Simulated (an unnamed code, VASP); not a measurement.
# Co in VASP and in the unnamed code

The input INCAR:

```
AGGAC = 1.0
AGGAX = 1.0
ALDAC = 0.0
ALDAX = 1.0
ALGO = Normal
EDIFF = 1E-6
ENCUT = 520
GGA = B5
ISIF = 2
ISMEAR = -1
ISPIN = 2
LASPH = T
LCHARG = F
LMAXMIX = 4
LORBIT = 11
LREAL = F
LWAVE = F
MAGMOM = -1.736 -1.736
NBANDS = 20
NELM = 150
PREC = Accurate
SIGMA = 0.05
```

Contents of KPOINTS:

```
k-points
0
Gamma
  12 12 12
```

Contents of POSCAR:

```
Co
1.0
    0.0000000000      2.6451751050      2.6451751050
    2.6451751050      0.0000000000      2.6451751050
    2.6451751050      2.6451751050      0.0000000000
Co
2
Direct
    0.1250000000      0.1250000000      0.1250000000
    0.8750000000      0.8750000000      0.8750000000
```

Input for the unnamed code:

```yaml
crystal:
  lattice:
    - [0.0, 2.645175105, 2.645175105]
    - [2.645175105, 0.0, 2.645175105]
    - [2.645175105, 2.645175105, 0.0]
  atoms:
    - { symbol: Co, position: [0.125, 0.125, 0.125], spin: -1.736 }
    - { symbol: Co, position: [0.875, 0.875, 0.875], spin: -1.736 }
hamiltonian:
  xc: blyp
  pseudopotentials:
    kind: paw
    paw:
      Co: "pseudopotentials/Co.paw"
basis:
  ecutwfc: 420
  fft_grid_basis: typed
kpoints:
  mp_grid: { grid: [12, 12, 12], shift: [0, 0, 0] }
magnetization:
  spin_polarized: true
scf:
  occupations: { method: fermi_dirac, width: 0.05 }
  lower_state_search: "off"
output:
  stress: true
```

Alike in both runs: task single point; functional BLYP; k mesh 12 × 12 × 12; occupations fermi-dirac, width 0.05 eV; collinear spin.

|  | VASP | unnamed code |
| --- | --- | --- |
| version | VASP 6.6.1 | unnamed code |
| potentials or method | VASP PAW PBE potentials, release 64 (Co) | plane waves (420 eV) with PAW, scalar-relativistic |
| plane-wave cutoff (eV) | 520 | 420 |
| valence electrons in the cell | 18 | 34 |

The unnamed code gave:

| Property | Result |
| --- | --- |
| pressure (GPa) | -5.7 |
| net moment per atom (μB) | 1.75 |
| size of the moment on the site where the two differ most (μB) | 1.79 |

Problem. Which values does VASP return?

Solution. Pressure (GPa): -5.8; net moment per atom (μB): 1.74; size of the moment on the site where the two differ most (μB): 1.75.

VASP's potentials were made for PBE, not for BLYP. Site moments also hang on the region over which each program counts them. The functional is the same, so the differences come from potentials, cutoffs and numerics. VASP's potentials hold 18 valence electrons a cell and the unnamed code's 34, so a difference there can come from the potentials and not from the codes.
